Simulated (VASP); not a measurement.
Crystal: AlNi.

```
Al Ni
1.0
     2.85971    0.00000    0.00000
     0.00000    2.85971    0.00000
     0.00000    0.00000    2.85971
Al Ni
1 1
Direct
  0.50000 0.50000 0.50000
  0.00000 0.00000 0.00000
```

| Property | Result |
| --- | --- |
| Program | VASP 6.6.1 |
| Task | relaxation of cell and atoms |
| Functional | LDA |
| Potentials or basis | VASP PAW LDA potentials, release 64 (Al, Ni) |
| Cutoff | 600 eV |
| k mesh | 12 × 12 × 12 |
| Occupations | gaussian, width 0.1 eV |
| Spin | no spin polarisation |

At the start: pressure -4.7 GPa; volume 11.69 Å³/atom.

Problem. Where does the relaxation end?

Solution. Over 6 steps the energy falls by 4.7 meV/atom and the volume is 11.38 Å³/atom (-2.7 %); space group Pm-3m (No. 221, to 0.1 Å) before and after.

The path:
```csv
step,energy change (eV),largest force (eV/Å),pressure (GPa),volume (Å³)
1,0.0000,0.0000,-4.73,23.39
2,-0.0020,0.0000,4.55,22.24
3,-0.0094,0.0000,-0.04,22.77
4,-0.0094,0.0000,0.07,22.76
5,-0.0094,0.0000,-0.04,22.77
6,-0.0094,0.0000,-0.01,22.77
```

Final structure:
```
CELL_PARAMETERS angstrom
2.83416 0.00000 0.00000
0.00000 2.83416 0.00000
0.00000 0.00000 2.83416
ATOMIC_POSITIONS crystal
Al 0.50000 0.50000 0.50000
Ni 0.00000 0.00000 0.00000
```

Time and hardware: the LDA cell relaxation behind this (2 atoms in its input) took 23 s (wall time) on one MPI rank of Intel Xeon Platinum 8559C (Emerald Rapids). The command was `mpirun -np 1 vasp_std > vasp.out`. The host was shared with other jobs.
